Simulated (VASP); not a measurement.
Runs of VASP 6.6.1 on In2SbSe3. The structure is that of space group P6/mmm (No. 191), or close to it. The cells are those of the table. The cell was generated, and may not be a known phase.

| task | cell | k mesh | cutoff (eV) | gap on the mesh (eV) | pressure (GPa) |
| --- | --- | --- | --- | --- | --- |
| single point | a = 6.487, b = 6.487, c = 4.393 Å, angles 90.0, 90.0, 120.0°, 6 atoms | 3 × 3 × 4 | 520 | none | (a) |
| single point | a = 7.364, b = 7.364, c = 3.639 Å, angles 90.0, 90.0, 120.0°, 6 atoms | 6 × 6 × 10 | 520 | none | 0.1 |
| single point | a = 7.344, b = 7.344, c = 3.655 Å, angles 90.0, 90.0, 120.0°, 6 atoms | 6 × 6 × 8 | 520 | none | 0.0 |
| relaxation of cell and atoms | relaxed from a = 6.487, b = 6.487, c = 4.393 Å, angles 90.0, 90.0, 120.0°, 6 atoms | 6 × 6 × 8 | 600 | none | 0.0 |

Alike in all rows: level PBE; potentials or basis VASP PAW PBE potentials, release 64 (In_d, Sb, Se); no spin polarisation; smearing gaussian 0.1 eV.

Estimate the missing entries.

(a) 0.7.

Caveats: some runs use coarse meshes; spin-orbit coupling is left out, which moves the levels of the heavy elements; an odd number of electrons without spin polarisation forces a metal; a magnetic or distorted state may lie lower; a cell axis changed by over 15 % at a fixed basis, so the end point is rough (at least some runs).

A k mesh can miss the band edges, and the runs leave out spin-orbit coupling on In, Sb, Se.

A gap of «none» marks levels without a gap at the run's occupations.

Wall time of the runs with 6 atoms in the input: PBE single point (3 runs), 27 s to 2.3 min each; PBE cell relaxation, 18 min. They ran on one MPI rank of Intel Xeon 6975P-C (Granite Rapids). Launch command: `mpirun -np 1 vasp_std > vasp.out`. The times give a sense of scale, and aren't a controlled comparison. The hosts were shared, so the times are rough.
